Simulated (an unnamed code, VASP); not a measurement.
Two plane-wave programs on MgH2

```
CELL_PARAMETERS angstrom
4.06779 0.00000 0.00000
0.00000 4.06779 0.00000
0.00000 0.00000 2.87636
ATOMIC_POSITIONS crystal
Mg 0.00000 0.00000 0.00000
H 0.50000 0.00000 0.50000
H 0.00000 0.50000 0.50000
```

Change from the starting cell: ordered vacancies on the cation sites of caesium chloride (P4/mmm, No. 123).

Alike in both runs: task relaxation of cell and atoms; functional PBE; k mesh 4 × 4 × 6; occupations gaussian, width 0.1 eV; no spin polarisation.

|  | VASP | unnamed code |
| --- | --- | --- |
| version | VASP 6.6.1 | unnamed code |
| potentials or method | VASP PAW PBE potentials, release 64 (Mg_sv, H), cutoff 840 eV | scalar-relativistic, plane waves, PAW |
| valence electrons in the cell | 12 | 12 |

|  | VASP | unnamed code | unnamed code less VASP |
| --- | --- | --- | --- |
| gap on the k mesh at the Fermi level, each at its own relaxed structure (eV) | none | none | - |
| relaxed volume (Å³/atom) | 9.66 | 9.67 | +0.008 |
| relaxed length of the cell vector where the two differ most in proportion (Å) | 2.663 | 2.655 | -0.0081 |

A gap of «none» marks a metal or a gap that the smearing closes.

The k mesh is coarse, so the values compare programs but aren't converged. Noted on VASP's run: the volume moved by over 15 %.

Cost of the runs:

|  | VASP | unnamed code |
| --- | --- | --- |
| wall time | not given | 6 s |
| run on | 1 core | 1 thread |
| processor | AMD EPYC 9R45 (Zen 5) | Arm Neoverse V2 |
| launch command | `mpirun -np 1 vasp_std > vasp.out` | `dft run input.yaml --threads 1 --pin off --max-ram 2560MiB --backend cpu --events-out ev --progress --plain --runs-dir out` |

Each time is that of a single run on a host shared with other jobs, which can slow it. The unnamed code's time covers its whole relaxation, of 7 steps. The unnamed code was a development build.
